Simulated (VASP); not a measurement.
# CSO in VASP: further runs

CSO is run at these levels: PBEsol; tasks: single point.

All numbers are computed with VASP 6.6.1; they aren't measurements. Logs are shortened: lines on timing, memory, paths and dates and some standing lists are left out, and cuts for length are marked.

**1. The cell of the first run**

The cell holds an amorphous packing of atoms, 36 atoms: a = 9.271 Å, b = 9.271 Å, c = 9.271 Å, α = 90.00°, β = 90.00°, γ = 90.00°.

**2. Single point, PBEsol**

File INCAR:

```
SYSTEM = CSO
  PREC = Accurate
  ENCUT = 520
  EDIFF = 1E-7
  ISMEAR = -1
  SIGMA = 0.05
  LREAL = Auto
  LASPH = .TRUE.
  NELM = 100
  ALGO = Normal
  ISIF = 2
  LWAVE = .FALSE.
  LCHARG = .FALSE.
  GGA = PS
  NBANDS = 120
```

File KPOINTS:

```
regular mesh
0
G
  1 1 1
  0 0 0
```

File POSCAR:

```
CSO
1.0
    9.2707840000      0.0000000000      0.0000000000
    0.0000000000      9.2707840000      0.0000000000
    0.0000000000      0.0000000000      9.2707840000
O C S
12 12 12
Direct
    0.0501252106      0.3527964841      0.2318574136
    0.7911305020     -0.0473638475      0.3812838267
    0.3549645855      0.1162037644      0.6665132097
    0.5970368849      0.8058973222      0.6635361152
    0.1320600286      1.0587777690      0.3585996610
    0.6932747004      0.7640238409     -0.0103335381
    0.4575125469      0.5141097020      0.5184566915
    0.6763829251      0.4684932795      0.7661595826
    0.1042845999      0.1131619505      0.9319923752
    0.6026027572      0.4384418837      0.2581011487
   -0.0671248516      0.7018284538      0.2196146518
    0.7053448770      0.2389441929      0.5079613547
    0.0480326151      0.3818878749      0.3533465994
    0.7690611711      0.0241834995      0.2835790371
    0.4106448818      0.1609896207      0.7690611711
    0.7185368573      0.7774746990      0.6562983239
    0.1442380709      0.9826029816      0.4601336845
    0.5969074460      0.8077310398      0.0524011777
    0.4200184148      0.5463399859      0.6332474147
    0.7568507690      0.4580842354      0.8569286050
    0.1213058140     -0.0099344349      0.9443214296
    0.5133870016      0.3507470350      0.2836545431
    0.0550438884      0.6810642983      0.2345324840
    0.7863412630      0.2034347904      0.5935312483
    0.0417332558      0.4022205673      0.5227066017
    0.7439284531      0.1449176251      0.1640206481
    0.4791288417      0.2113629225      0.9139680096
    0.8748343182      0.7231427245      0.6644961203
    0.1848063767      0.8718032909      0.5820327601
    0.4696905893      0.8674670880      0.1578399410
    0.3737655844      0.5891303260      0.7868374455
    0.8672297834      0.4350441128      0.9817292691
    0.1432672792     -0.1795748882      0.9488086444
    0.3839265374      0.2472174953      0.2848949992
    0.2223868014      0.6532780831      0.2408642031
    0.8979391603      0.1492538279      0.7144271725
```

Potentials or basis: VASP PAW PBE potentials, release 64 (O, C, S).

Command:

```
cat potpaw_PBE.64/O/POTCAR potpaw_PBE.64/C/POTCAR potpaw_PBE.64/S/POTCAR > POTCAR
mpirun -np 1 vasp_gam > vasp.out
```

OUTCAR:

```text
SYSTEM = CSO
   PREC = Accurate
   ENCUT = 520
   EDIFF = 1E-7
   ISMEAR = -1
   LREAL = Auto
   LASPH = .TRUE.
   NELM = 100
   ISIF = 2
   GGA = PS

 ion  position               nearest neighbor table
   1  0.050  0.353  0.232-  13 1.16
   2  0.791  0.953  0.381-  14 1.14
   3  0.355  0.116  0.667-  15 1.16
   4  0.597  0.806  0.664-  16 1.16
   5  0.132  0.059  0.359-  17 1.18
   6  0.693  0.764  0.990-  18 1.14
   7  0.458  0.514  0.518-  19 1.16
   8  0.676  0.468  0.766-  20 1.13
   9  0.104  0.113  0.932-  21 1.16
  10  0.603  0.438  0.258-  22 1.18
  11  0.933  0.702  0.220-  23 1.16
  12  0.705  0.239  0.508-  24 1.14
  13  0.048  0.382  0.353-   1 1.16  25 1.58
  14  0.769  0.024  0.284-   2 1.14  26 1.59
  15  0.411  0.161  0.769-   3 1.16  27 1.56
  16  0.719  0.777  0.656-   4 1.16  28 1.54
  17  0.144  0.983  0.460-   5 1.18  29 1.57
  18  0.597  0.808  0.052-   6 1.14  30 1.63
  19  0.420  0.546  0.633-   7 1.16  31 1.54
  20  0.757  0.458  0.857-   8 1.13  32 1.56
  21  0.121  0.990  0.944-   9 1.16  33 1.59
  22  0.513  0.351  0.284-  10 1.18  34 1.54
  23  0.055  0.681  0.235-  11 1.16  35 1.57
  24  0.786  0.203  0.594-  12 1.14  36 1.61
  25  0.042  0.402  0.523-  13 1.58
  26  0.744  0.145  0.164-  14 1.59
  27  0.479  0.211  0.914-  15 1.56
  28  0.875  0.723  0.664-  16 1.54
  29  0.185  0.872  0.582-  17 1.57
  30  0.470  0.867  0.158-  18 1.63
  31  0.374  0.589  0.787-  19 1.54
  32  0.867  0.435  0.982-  20 1.56
  33  0.143  0.820  0.949-  21 1.59
  34  0.384  0.247  0.285-  22 1.54
  35  0.222  0.653  0.241-  23 1.57
  36  0.898  0.149  0.714-  24 1.61

  LATTYP: Found a simple cubic cell.
 ALAT       =     9.2707840000

  Lattice vectors:

 A1 = (   9.2707840000,   0.0000000000,   0.0000000000)
 A2 = (   0.0000000000,   9.2707840000,   0.0000000000)
 A3 = (   0.0000000000,   0.0000000000,   9.2707840000)

Analysis of symmetry for initial positions (statically):
=====================================================================
 Subroutine PRICEL returns:
 Original cell was already a primitive cell.

 Routine SETGRP: Setting up the symmetry group for a
 simple cubic supercell.

 Subroutine GETGRP returns: Found  1 space group operations
 (whereof  1 operations were pure point group operations)
 out of a pool of 48 trial point group operations.

The static configuration has the point symmetry C_1 .

Analysis of symmetry for dynamics (positions and initial velocities):
=====================================================================
 Subroutine PRICEL returns:
 Original cell was already a primitive cell.

 Routine SETGRP: Setting up the symmetry group for a
 simple cubic supercell.

 Subroutine GETGRP returns: Found  1 space group operations
 (whereof  1 operations were pure point group operations)
 out of a pool of 48 trial point group operations.

The dynamic configuration has the point symmetry C_1 .

 Subroutine INISYM returns: Found  1 space group operations
 (whereof  1 operations are pure point group operations),
 and found     1 'primitive' translations

----------------------------------------------------------------------------------------

                                     Primitive cell

  volume of cell :     796.8001

  direct lattice vectors                    reciprocal lattice vectors
     9.270784000  0.000000000  0.000000000     0.107865743  0.000000000  0.000000000
     0.000000000  9.270784000  0.000000000     0.000000000  0.107865743  0.000000000
     0.000000000  0.000000000  9.270784000     0.000000000  0.000000000  0.107865743

  length of vectors
     9.270784000  9.270784000  9.270784000     0.107865743  0.107865743  0.107865743

  position of ions in fractional coordinates (direct lattice)
     0.050125211  0.352796484  0.231857414
     0.791130502  0.952636152  0.381283827
     0.354964585  0.116203764  0.666513210
     0.597036885  0.805897322  0.663536115
     0.132060029  0.058777769  0.358599661
     0.693274700  0.764023841  0.989666462
[... 28 lines left out ...]
     0.222386801  0.653278083  0.240864203
     0.897939160  0.149253828  0.714427173

  ion indices of the primitive-cell ions
   primitive index   ion index
                 1           1
                 2           2
                 3           3
                 4           4
                 5           5
                 6           6
[... 28 lines left out ...]
                35          35
                36          36

----------------------------------------------------------------------------------------

 KPOINTS: regular mesh

Automatic generation of k-mesh.
 Grid dimensions read from file:
 generate k-points for:    1    1    1

 Generating k-lattice:

  Cartesian coordinates                     Fractional coordinates (reciprocal lattice)
     0.107865743  0.000000000  0.000000000     1.000000000  0.000000000  0.000000000
     0.000000000  0.107865743  0.000000000     0.000000000  1.000000000  0.000000000
     0.000000000  0.000000000  0.107865743     0.000000000  0.000000000  1.000000000

  Length of vectors
     0.107865743  0.107865743  0.107865743

  Shift w.r.t. Gamma in fractional coordinates (k-lattice)
     0.000000000  0.000000000  0.000000000

 Subroutine IBZKPT returns following result:
 ===========================================

 Found      1 irreducible k-points:

 Following reciprocal coordinates:
            Coordinates               Weight
  0.000000  0.000000  0.000000      1.000000
   k-points           NKPTS =      1   k-points in BZ     NKDIM =      1   number of bands    NBANDS=    120
   number of dos      NEDOS =    301   number of ions     NIONS =     36
   total plane-waves  NPLWV = 343000
   dimension x,y,z NGX =    70 NGY =   70 NGZ =   70
   dimension x,y,z NGXF=   140 NGYF=  140 NGZF=  140
   ions per type =              12  12  12
   NGX,Y,Z   is equivalent  to a cutoff of  12.55, 12.55, 12.55 a.u.
   NGXF,Y,Z  is equivalent  to a cutoff of  25.11, 25.11, 25.11 a.u.
 SYSTEM =  CSO
   PREC   = accura    normal or accurate (medium, high low for compatibility)
   ISTART =      0    job   : 0-new  1-cont  2-samecut
   ICHARG =      2    charge: 1-file 2-atom 10-const
   ISPIN  =      1    spin polarized calculation?
   LNONCOLLINEAR =      F non collinear calculations
   LSORBIT =      F    spin-orbit coupling
   LASPH  =      T    aspherical Exc in radial PAW
   ENCUT  =  520.0 eV  38.22 Ry    6.18 a.u.  17.24 17.24 17.24*2*pi/ulx,y,z
   NELM   =    100;   NELMIN=  2; NELMDL= -5     # of ELM steps
   EDIFF  = 0.1E-06   stopping-criterion for ELM
   LREAL  =      T    real-space projection
   EDIFFG = 0.1E-05   stopping-criterion for IOM
   NSW    =      0    number of steps for IOM
   IBRION =     -1    ionic relax: 0-MD 1-quasi-New 2-CG
   NFREE  =      0    steps in history (QN), initial steepest desc. (CG)
   ISIF   =      2    stress and relaxation
   ISYM   =      2    0-nonsym 1-usesym 2-fastsym
   POTIM  = 0.5000    time-step for ionic-motion
   TEBEG  =    0.0;   TEEND  =   0.0 temperature during run
   PSTRESS=    0.0 pullay stress
   NELECT =     192.0000    total number of electrons
   NUPDOWN=      -1.0000    fix difference up-down
   EMIN   =  10.00;   EMAX   =-10.00  energy-range for DOS
   EFERMI =   0.00;   METHOD = LEGACY
   ISMEAR =    -1;   SIGMA  =   0.05  broadening in eV -4-tet -1-fermi 0-gaus
   EFERMI_NEDOS =   21; number of points for ismear=-14 and -15
   IALGO  =     38    algorithm
   IMIX   =      4    mixing-type and parameters
     AMIX     =   0.40;   BMIX     =  1.00
     AMIX_MAG =   1.60;   BMIX_MAG =  1.00
  volume/ion in A,a.u.               =      22.13       149.36
  Fermi-wavevector in a.u.,A,eV,Ry     =   1.018729  1.925119 14.120253  1.037809
  Thomas-Fermi vector in A             =   2.152203
   LORBIT       =      0    0 simple, 1 ext, 2 COOP (PROOUT), +10 PAW based schemes
   GGA     = PS    functional components
   LHFCALC =     F    Hartree Fock is set to
   AEXX    =    0.0000 exact exchange contribution
   IVDW    =     0    specifies the selected vdW correction
   LEPSILON=     F    determine dielectric tensor
   LRPA    =     F    only Hartree local field effects (RPA)
 non-spin polarized calculation
  energy-cutoff  :      520.00
  volume of cell :      796.80
 maximum number of plane-waves:     10780
 NGX is ok and might be reduce to    70
   NGX = 35   NGY = 35   NGZ = 35

 number of electron     192.0000015 magnetization

 Free energy of the ion-electron system (eV)
  ---------------------------------------------------
  ext. energy  EPLUGINS =         0.00000000
  ---------------------------------------------------
  free energy    TOTEN  =      -244.72520364 eV

  energy without entropy =     -244.72520364  energy(sigma->0) =     -244.72520364

 E-fermi :  -0.1142     XC(G=0):  -7.3139

 val. band max:       -1.3477455122   @ k =   0.0000   0.0000   0.0000
 cond. band min:       2.7505703495   @ k =   0.0000   0.0000   0.0000
 fundamental gap:      4.0983158617
 Fermi energy:        -0.1142149605

 k-point     1 :       0.0000    0.0000    0.0000
  band No.  band energies     occupation
      1     -23.9659      2.00000
      2     -23.9395      2.00000
      3     -23.9071      2.00000
      4     -23.7759      2.00000
      5     -23.6566      2.00000
      6     -23.5345      2.00000
[... 100 lines left out ...]
    107       3.1922      0.00000
    108       3.2437      0.00000
 [bands above 108 left out]

------------------------ aborting loop because EDIFF is reached ----------------------------------------

  FORCE on cell =-STRESS in cart. coord.  units (eV):
  Direction    XX          YY          ZZ          XY          YZ          ZX
  --------------------------------------------------------------------------------------
  -------------------------------------------------------------------------------------
  Total       14.2771994      6.7350203     12.2073947      0.8466215     -0.2550828      3.4058368
  in kB       28.7080847     13.5425393     24.5461951      1.7023564     -0.5129115      6.8483354
  external PRESSURE =      22.2656064 kB  Pullay stress =       0.0000000 kB

 VOLUME and BASIS-vectors are now :
 -----------------------------------------------------------------------------
  energy-cutoff  :      520.00
  volume of cell :      796.80
      direct lattice vectors                 reciprocal lattice vectors
     9.270784000  0.000000000  0.000000000     0.107865743  0.000000000  0.000000000
     0.000000000  9.270784000  0.000000000     0.000000000  0.107865743  0.000000000
     0.000000000  0.000000000  9.270784000     0.000000000  0.000000000  0.107865743

 POSITION                                       TOTAL-FORCE (eV/Angst)
 -----------------------------------------------------------------------------------
      0.46470      3.27070      2.14950        -0.023720     -0.158746     -1.529395
      7.33440      8.83168      3.53480         0.548396     -2.354790      2.464877
      3.29080      1.07730      6.17910        -0.455188     -0.124886     -1.392708
      5.53500      7.47130      6.15150        -1.641322      0.956857     -0.330557
      1.22430      0.54492      3.32450        -0.452199     -0.118203      0.547441
      6.42720      7.08310      9.17498         2.302061     -1.076002     -1.911559
[... 28 lines left out ...]
      2.06170      6.05640      2.23300        -0.655205      0.031556      0.353980
      8.32460      1.38370      6.62330        -1.404130      0.481670     -1.278438
 -----------------------------------------------------------------------------------
    total drift:                               -0.002410     -0.001693     -0.006726

  FREE ENERGIE OF THE ION-ELECTRON SYSTEM (eV)
  ---------------------------------------------------
  free  energy   TOTEN  =      -244.7252036360 eV

  energy  without entropy=     -244.7252036359  energy(sigma->0) =     -244.72520364
```

It took 2.6 min on 1 thread of Intel Xeon Platinum 8375C at 2.90GHz (Ice Lake), shared host; peak memory 0.67 GiB.

Results:

```
Free energy            : -244.7252 eV
Pressure               : 2.2 GPa
Largest force          : 5.810 eV/Å
Band gap on the k mesh : 4.10 eV
```

Forces in eV/Å, atoms in the order of the input:
```
O   -0.024 -0.159 -1.529
O    0.548 -2.355  2.465
O   -0.455 -0.125 -1.393
O   -1.641  0.957 -0.331
O   -0.452 -0.118  0.547
O    2.302 -1.076 -1.912
O    0.341 -0.256 -1.212
O   -3.230  0.427 -3.810
O   -0.081  1.652  0.185
O   -0.272 -0.603  0.639
O   -1.558  0.308  0.085
O   -2.122  1.045 -2.196
C   -0.118 -0.089  2.706
C   -0.694  3.532 -3.218
C    0.603  0.335  1.549
C    0.751 -0.723  0.476
C    0.938 -0.785 -0.036
C   -4.047  1.964  3.677
C   -0.236  0.162  0.598
C    3.457 -0.696  3.889
C    0.325 -3.026 -0.192
C    0.881  1.553 -1.267
C    2.187 -0.416 -0.101
C    3.141 -1.762  3.612
S    0.251  0.256 -1.245
S    0.479 -1.312  0.599
S    0.034  0.022 -0.079
S    0.985 -0.003 -0.274
S   -0.566  0.589 -0.701
S    1.830 -0.855 -1.787
S   -0.600  0.157  0.814
S   -0.012  0.137 -0.050
S   -0.234  1.586 -0.058
S   -0.652 -0.835  0.472
S   -0.655  0.032  0.354
S   -1.404  0.482 -1.278
```

Stress tensor (GPa, compression positive):
```
 2.87  0.17  0.68
 0.17  1.35 -0.05
 0.68 -0.05  2.45
```

Caveat: the k points lie up to 0.68 Å⁻¹ apart; the PAW data sets were made with another functional, which shifts forces and pressure a little.

**3. Single point, PBEsol**

File INCAR:

```
SYSTEM = CSO
PREC = Accurate ; ENCUT = 520
EDIFF = 1E-6 ; ISMEAR = -1
SIGMA = 0.05 ; LREAL = Auto
LASPH = .True. ; NELM = 100
ALGO = Normal ; ISIF = 2
LWAVE = .False. ; LCHARG = .True.
GGA = PS ; LELF = .True.
LVHAR = .True. ; NBANDS = 120
```

File KPOINTS:

```
Automatic mesh
0
Gamma
  1 1 1
  0 0 0
```

File POSCAR:

```
CSO
1.0
    9.2707840000      0.0000000000      0.0000000000
    0.0000000000      9.2707840000      0.0000000000
    0.0000000000      0.0000000000      9.2707840000
O C S
12 12 12
Direct
    0.0214652828      0.3485465738      0.2356758609
    0.8136744422     -0.0304397125      0.3678869015
    0.3771417822      0.1367306152      0.6432249959
    0.5514636087      0.8365743393      0.6354047295
    0.1235170618      1.0737171743      0.3891903856
    0.6720035760      0.7646386757     -0.0116818599
    0.4712114962      0.5340109315      0.5230194124
    0.7156352688      0.4671988906      0.7271121838
    0.1039178564      0.1124068903      0.9292094390
    0.6191925084      0.4480635079      0.2665470364
   -0.0538034324      0.6835128507      0.2266474982
    0.6806004756      0.2060235682      0.5019640194
    0.0196423517      0.3870546439      0.3538212086
    0.8039018059      0.0345709705      0.2627501622
    0.4271267673      0.1623055828      0.7526655782
    0.6767280955      0.8219801044      0.6442928667
    0.1340555448      0.9792159973      0.4747494926
    0.5804794934      0.7980339095      0.0594448107
    0.4328544382      0.5523157481      0.6409921750
    0.7785749296      0.4574154678      0.8346327560
    0.1238622321     -0.0106787085      0.9405784883
    0.5298041676      0.3621700171      0.2903745789
    0.0659275418      0.6583046267      0.2435716332
    0.7567536899      0.1842778345      0.5971016044
    0.0223389953      0.4291438567      0.5193088308
    0.7973651419      0.1465248247      0.1363962314
    0.4890956364      0.1884845985      0.9106781045
    0.8425716746      0.7906019599      0.6696844625
    0.1736422723      0.8468647312      0.5686358349
    0.4674146221      0.8367792843      0.1792081446
    0.3835166476      0.5742556401      0.8056276578
    0.8654068523      0.4371474948      0.9813625255
    0.1469886473     -0.1835874938      0.9410746707
    0.4095554378      0.2529020199      0.3007512633
    0.2335509057      0.6162585602      0.2599995858
    0.8559470267      0.1437203153      0.7294097241
```

Potentials or basis: VASP PAW PBE potentials, release 64 (O, C, S).

Command:

```
cat potpaw_PBE.64/O/POTCAR potpaw_PBE.64/C/POTCAR potpaw_PBE.64/S/POTCAR > POTCAR
mpirun -np 1 vasp_gam > vasp.out
```

Wall time 2.3 min (1 thread of Intel Xeon Platinum 8375C at 2.90GHz (Ice Lake), shared host); peak memory 0.68 GiB.

Results (log left out):

```yaml
Free_energy: -244.6854 eV
Pressure: 1.8 GPa
Largest_force: 6.680 eV/Å
Band_gap_on_the_k_mesh: 3.94 eV
```

Forces in eV/Å, atoms in the order of the input:
```
O   -0.038 -0.516 -1.975
O    0.145 -1.895  1.860
O   -1.309 -0.483 -3.092
O   -0.171  0.448 -0.330
O   -0.382 -0.410  0.801
O    4.596 -1.668 -4.261
O    0.060  0.038 -0.555
O   -0.696  0.208 -1.099
O    0.002  1.070  0.162
O    0.562  0.411  0.225
O   -2.691  0.756 -0.237
O   -1.526  0.749 -2.001
C    0.186  0.408  3.437
C   -0.096  2.177 -1.902
C    1.601  0.620  4.445
C    1.534 -0.845  0.709
C    0.739  0.462 -1.223
C   -4.411  1.667  4.732
C   -0.733  0.238  2.608
C    1.436 -0.390  2.499
C    0.329 -3.481 -0.274
C    1.268  1.306 -0.910
C    4.662 -1.075  0.306
C    2.143 -1.037  2.944
S   -0.152 -0.232 -1.089
S   -0.229 -0.719 -0.141
S   -0.383 -0.124 -1.255
S   -1.361  0.223 -0.403
S   -0.183 -0.049  0.346
S    0.092  0.238 -0.463
S    0.384 -0.312 -1.918
S   -0.746  0.434 -1.465
S   -0.310  2.489  0.187
S   -1.919 -1.732  0.354
S   -1.954  0.648 -0.194
S   -0.446  0.383 -0.828
```

Stress tensor (GPa, compression positive):
```
 2.13  0.63 -0.46
 0.63  1.54 -0.15
-0.46 -0.15  1.69
```

Levels at points of the mesh, in eV from the valence-band top:
```
           k point  band 92  band 93  band 94  band 95  band 96  band 97  band 98  band 99  band 100  band 101
(0.00, 0.00, 0.00)    -0.45    -0.38    -0.27    -0.15     0.00     3.94     3.97     4.00      4.16      4.20
```

Caveat: the k points lie up to 0.68 Å⁻¹ apart; the PAW data sets were made with another functional, which shifts forces and pressure a little.

(Continued in part 2 of 2.)
